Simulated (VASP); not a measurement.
# Sb (P6_3/mmc) in VASP: a series of runs, part 2 of 2

VASP 6.6.1. The steps go on from the part before.

## 4. Relaxation of cell and atoms, r2SCAN

This run uses another cell than the first one, of 32.00 Å³/atom.

POSCAR

```
Sb
1.0
    3.5783976496      0.0000000000      0.0000000000
   -1.7891988248      3.0989832694      0.0000000000
    0.0000000000      0.0000000000     11.5410386985
Sb
4
Direct
    0.0000000000      0.0000000000      0.0000000000
    0.0000000000      0.0000000000      0.5000000000
    0.3333333333      0.6666666667      0.7500000000
    0.6666666667      0.3333333333      0.2500000000
```

INCAR.step1

```
ALGO = Normal
EDIFF = 1E-4
ENCUT = 600
GGA = PE
ISMEAR = 0
LASPH = T
LCHARG = F
LREAL = F
LWAVE = T
NELM = 100
PREC = Accurate
SIGMA = 0.1
```

INCAR.step2

```
ALGO = Normal
EDIFF = 1E-7
EDIFFG = -0.04
ENCUT = 600
IBRION = 2
ISIF = 3
ISMEAR = 0
ISTART = 1
LASPH = T
LCHARG = F
LMIXTAU = T
LREAL = F
LWAVE = F
METAGGA = R2SCAN
NELM = 100
NSW = 90
PREC = Accurate
SIGMA = 0.1
```

KPOINTS

```
k-points
0
Gamma
  6 6 2
```

Potentials or basis: VASP PAW PBE potentials, release 64 (Sb).

Started as:

```bash
> cat potpaw_PBE.64/Sb/POTCAR > POTCAR
> cp INCAR.step1 INCAR
> mpirun -np 1 vasp_std > vasp.out
> cp INCAR.step2 INCAR
> mpirun -np 1 vasp_std > vasp.out
```

OUTCAR:

```text
EDIFF = 1E-7
   EDIFFG = -0.04
   ENCUT = 600
   IBRION = 2
   ISIF = 3
   ISMEAR = 0
   ISTART = 1
   LASPH = T
   LREAL = F
   METAGGA = R2SCAN
   NELM = 100
   NSW = 90
   PREC = Accurate

 ion  position               nearest neighbor table
   1  0.000  0.000  0.000-   3 3.55   4 3.55   4 3.55   3 3.55   4 3.55   3 3.55
   2  0.000  0.000  0.500-   3 3.55   4 3.55   4 3.55   3 3.55   4 3.55   3 3.55
   3  0.333  0.667  0.750-   1 3.55   2 3.55   1 3.55   2 3.55   1 3.55   2 3.55
   4  0.667  0.333  0.250-   1 3.55   2 3.55   1 3.55   2 3.55   1 3.55   2 3.55

  LATTYP: Found a hexagonal cell.
 ALAT       =     3.5783976496
 C/A-ratio  =     3.2251973728

  Lattice vectors:

 A1 = (   3.5783976496,   0.0000000000,   0.0000000000)
 A2 = (  -1.7891988248,   3.0989832694,   0.0000000000)
 A3 = (   0.0000000000,   0.0000000000,  11.5410386985)

Analysis of symmetry for initial positions (statically):
=====================================================================
 Subroutine PRICEL returns:
 Original cell was already a primitive cell.

 Routine SETGRP: Setting up the symmetry group for a
 hexagonal supercell.

 Subroutine GETGRP returns: Found 24 space group operations
 (whereof 12 operations were pure point group operations)
[... 154 lines left out ...]

 Free energy of the ion-electron system (eV)
  ---------------------------------------------------
  ext. energy  EPLUGINS =         0.00000000
  ---------------------------------------------------
  free energy    TOTEN  =      -100.70309976 eV

  energy without entropy =     -100.69729453  energy(sigma->0) =     -100.70019714

------------------------ aborting loop because EDIFF is reached ----------------------------------------

  FORCE on cell =-STRESS in cart. coord.  units (eV):
  Direction    XX          YY          ZZ          XY          YZ          ZX
  --------------------------------------------------------------------------------------
  -------------------------------------------------------------------------------------
  Total       -6.6539900     -6.6539900     -3.9981065     -0.0000000     -0.0000000      0.0000000
  in kB      -83.2990397    -83.2990397    -50.0509366     -0.0000000     -0.0000000      0.0000000
  external PRESSURE =     -72.2163387 kB  Pullay stress =       0.0000000 kB
[... 177 lines left out ...]
--------------------------------------- Ionic step        6  -------------------------------------------

 number of electron      20.0000000 magnetization

 Free energy of the ion-electron system (eV)
  ---------------------------------------------------
  ext. energy  EPLUGINS =         0.00000000
  ---------------------------------------------------
  free energy    TOTEN  =      -101.28356368 eV

  energy without entropy =     -101.27717658  energy(sigma->0) =     -101.28037013

 E-fermi :   8.1577     XC(G=0): -10.7962

 val. band max:        8.1430208599   @ k =   0.1667   0.1667   0.0000
 cond. band min:       8.7114949078   @ k =   0.3333   0.1667   0.5000
 fundamental gap:      0.5684740479
 Fermi energy:         8.1576601052

 k-point     1 :       0.0000    0.0000    0.0000
  band No.  band energies     occupation
      1      -5.1498      2.00000
      2      -3.9738      2.00000
      3      -3.9108      2.00000
      4      -1.5261      2.00000
      5       2.2309      2.00000
      6       7.1250      2.00000
      7       7.1519      2.00000
      8      12.5581      0.00000
      9      12.5581      0.00000
     10      13.2741      0.00000
     11      13.2741      0.00000
     12      13.2795      0.00000
     13      13.2795      0.00000
     14      13.4287      0.00000
[... 250 lines left out ...]
  FREE ENERGIE OF THE ION-ELECTRON SYSTEM (eV)
  ---------------------------------------------------
  free  energy   TOTEN  =      -101.2835636850 eV

  energy  without entropy=     -101.2771765783  energy(sigma->0) =     -101.28037013

 reached required accuracy - stopping structural energy minimisation
```

OUTCAR.step1:

```text
EDIFF = 1E-4
   ENCUT = 600
   GGA = PE
   ISMEAR = 0
[... 457 lines left out ...]
      0.00000      0.00000      0.00000         0.000000      0.000000     -0.000000
      0.00000      0.00000      5.77052         0.000000      0.000000     -0.000000
     -0.00000      2.06599      8.65578         0.000000     -0.000000     -0.000000
      1.78920      1.03299      2.88526        -0.000000      0.000000      0.000000
 -----------------------------------------------------------------------------------
    total drift:                                0.000000     -0.000000     -0.000000

  FREE ENERGIE OF THE ION-ELECTRON SYSTEM (eV)
  ---------------------------------------------------
  free  energy   TOTEN  =       -15.1236689720 eV

  energy  without entropy=      -15.1180326583  energy(sigma->0) =      -15.12085082
```

OSZICAR.step1:

```text
N       E                     dE             d eps       ncg     rms          rms(c)
DAV:   1     0.926582215626E+02    0.92658E+02   -0.72531E+03   392   0.125E+03
DAV:   2    -0.915097773094E+01   -0.10181E+03   -0.98434E+02   536   0.174E+02
DAV:   3    -0.150397190787E+02   -0.58887E+01   -0.58151E+01   484   0.470E+01
DAV:   4    -0.151500122216E+02   -0.11029E+00   -0.10976E+00   512   0.633E+00
DAV:   5    -0.151517994801E+02   -0.17873E-02   -0.17871E-02   486   0.808E-01    0.254E+00
DAV:   6    -0.151309687562E+02    0.20831E-01   -0.32491E-02   510   0.907E-01    0.139E+00
DAV:   7    -0.151233412692E+02    0.76275E-02   -0.30452E-02   392   0.100E+00    0.111E-01
DAV:   8    -0.151235440919E+02   -0.20282E-03   -0.60607E-04   486   0.166E-01    0.884E-02
DAV:   9    -0.151236649781E+02   -0.12089E-03   -0.30001E-04   298   0.146E-01    0.446E-02
DAV:  10    -0.151236689720E+02   -0.39939E-05   -0.14280E-05   214   0.281E-02
   1 F= -.15123669E+02 E0= -.15120851E+02  d E =-.563631E-02
```

Wall time 5.9 min (1 thread of Intel Xeon 6975P-C (Granite Rapids), shared host); peak memory 0.32 GiB.

Results:

| Item | Value |
| --- | --- |
| Free energy | -101.2836 eV |
| Relaxed volume | 27.10 Å³/atom |
| Relaxed cell | a = 3.331 Å, b = 3.331 Å, c = 11.279 Å, α = 90.00°, β = 90.00°, γ = 120.00° |
| Space group after relaxing (to 0.1 Å) | P6_3/mmc (No. 194) |
| Energy gained by relaxing | 145.1 meV/atom |
| Ionic steps | 6 |
| Pressure after relaxing | -0.1 GPa |
| Band gap on the k mesh | zero (bands 10 and 11 overlap by 7.66 eV) |

The path:
| step | energy change (eV) | largest force (eV/Å) | pressure (GPa) | volume (Å³) |
| --- | --- | --- | --- | --- |
| 1 | 0.0000 | 0.0000 | -7.22 | 127.98 |
| 2 | -0.5193 | 0.0000 | 3.51 | 103.05 |
| 3 | -0.5648 | 0.0000 | 0.36 | 107.69 |
| 4 | -0.5798 | 0.0000 | 0.24 | 107.83 |
| 5 | -0.5802 | 0.0000 | 0.24 | 107.81 |
| 6 | -0.5805 | 0.0000 | -0.11 | 108.41 |

Final structure:
```
Sb
1.0
     3.33141    0.00000    0.00000
    -1.66571    2.88509    0.00000
     0.00000    0.00000   11.27908
Sb
4
Direct
  0.00000 0.00000 0.00000
  0.00000 0.00000 0.50000
  0.33333 0.66667 0.75000
  0.66667 0.33333 0.25000
```

Caveat: the volume moved by over 15 % at a fixed basis, so the end points are rough; the PAW data sets were made with another functional, which shifts forces and pressure a little; spin-orbit coupling is left out, which moves the levels of the heavy elements.

## 5. Single point, r2SCAN

POSCAR

```
Sb
1.0
    3.3452554969      0.0000000000      0.0000000000
   -1.6726277485      2.8970762425      0.0000000000
    0.0000000000      0.0000000000     11.1975174518
Sb
4
Direct
    0.0000000000      0.0000000000      0.0000000000
    0.0000000000      0.0000000000      0.5000000000
    0.3333333333      0.6666666667      0.7500000000
    0.6666666667      0.3333333333      0.2500000000
```

INCAR.step1

```
SYSTEM = Sb
PREC     = Accurate       ! precision mode
ENCUT    = 520            ! plane-wave cutoff, eV
ISMEAR   = 0              ! smearing method
SIGMA    = 0.1            ! smearing width, eV
LREAL    = .FALSE.        ! projectors in reciprocal space
LASPH    = .TRUE.         ! aspherical terms in the spheres
NELM     = 100            ! most SCF steps
NBANDS   = 18             ! bands
GGA      = PE             ! functional
ALGO     = Normal         ! electronic algorithm
EDIFF    = 1E-4           ! SCF threshold, eV
LWAVE    = .TRUE.         ! write WAVECAR
LCHARG   = .FALSE.        ! write CHGCAR
```

INCAR.step2

```
SYSTEM = Sb
PREC     = Accurate       ! precision mode
ENCUT    = 520            ! plane-wave cutoff, eV
EDIFF    = 1E-6           ! SCF threshold, eV
ISMEAR   = 0              ! smearing method
SIGMA    = 0.1            ! smearing width, eV
LREAL    = .FALSE.        ! projectors in reciprocal space
LASPH    = .TRUE.         ! aspherical terms in the spheres
NELM     = 100            ! most SCF steps
ALGO     = Normal         ! electronic algorithm
ISIF     = 2              ! what is computed and relaxed
LWAVE    = .FALSE.        ! write WAVECAR
LCHARG   = .FALSE.        ! write CHGCAR
METAGGA  = R2SCAN         ! meta-GGA
LMIXTAU  = .TRUE.       
NBANDS   = 18             ! bands
ISTART   = 1
```

KPOINTS

```
regular mesh
0
G
  18 18 4
  0 0 0
```

Started as:

```bash
> cat potpaw_PBE.64/Sb/POTCAR > POTCAR
> cp INCAR.step1 INCAR
> mpirun -np 1 vasp_std > vasp.out
> cp INCAR.step2 INCAR
> mpirun -np 1 vasp_std > vasp.out
```

Run time: 4.9 min. Hardware: 1 thread of Intel Xeon 6975P-C (Granite Rapids), shared host; peak memory 0.37 GiB.

Results (log left out):

```yaml
Free_energy: -101.0812 eV
Pressure: -0.1 GPa
Band_gap_on_the_k_mesh: zero (bands 10 and 11 overlap by 7.50 eV)
```

Levels at points of the mesh, in eV from the Fermi level:
```
           k point  band 7  band 8  band 9  band 10  band 11  band 12  band 13  band 14
(0.00, 0.00, 0.00)   -1.11    4.03    4.03     4.73     4.73     4.80     4.80     5.22
(0.50, 0.00, 0.00)   -4.16   -3.75   -1.89    -1.02     0.56     1.70     1.78     1.79
(0.00, 0.00, 0.50)    2.68    2.68    4.23     4.23     4.23     4.23     5.39     5.39
(0.50, 0.00, 0.50)   -4.72   -4.72   -0.51    -0.51     0.88     0.88     1.12     1.12
```

Caveat: the PAW data sets were made with another functional, which shifts forces and pressure a little; spin-orbit coupling is left out, which moves the levels of the heavy elements.

## 6. The runs side by side

| task | cell | k mesh | cutoff (eV) | gap on the mesh (eV) | pressure (GPa) |
| --- | --- | --- | --- | --- | --- |
| single point | a = 3.329, b = 3.329, c = 11.293 Å, angles 90.0, 90.0, 120.0°, 4 atoms | 6 × 6 × 2 | 520 | none | -0.1 |
| single point | a = 3.578, b = 3.578, c = 11.541 Å, angles 90.0, 90.0, 120.0°, 4 atoms | 6 × 6 × 2 | 520 | none | -7.2 |
| relaxation of cell and atoms | relaxed from a = 3.578, b = 3.578, c = 11.541 Å, angles 90.0, 90.0, 120.0°, 4 atoms | 6 × 6 × 2 | 600 | none | -0.1 |
| single point | a = 3.345, b = 3.345, c = 11.198 Å, angles 90.0, 90.0, 120.0°, 4 atoms | 18 × 18 × 4 | 520 | none | -0.1 |

Alike in all rows: level r2SCAN; potentials or basis VASP PAW PBE potentials, release 64 (Sb); no spin polarisation; smearing gaussian 0.1 eV.

Caveats: some runs use coarse meshes; the PAW data sets were made with another functional, which shifts forces and pressure a little; spin-orbit coupling is left out, which moves the levels of the heavy elements; the cell stands under tension (at least some runs); the volume moved by over 15 % at a fixed basis, so the end points are rough (at least some runs).

Absolute energies hang on the potentials; compare differences alone.

The gap in the log of VASP goes by the Fermi energy; the results here count the filled bands.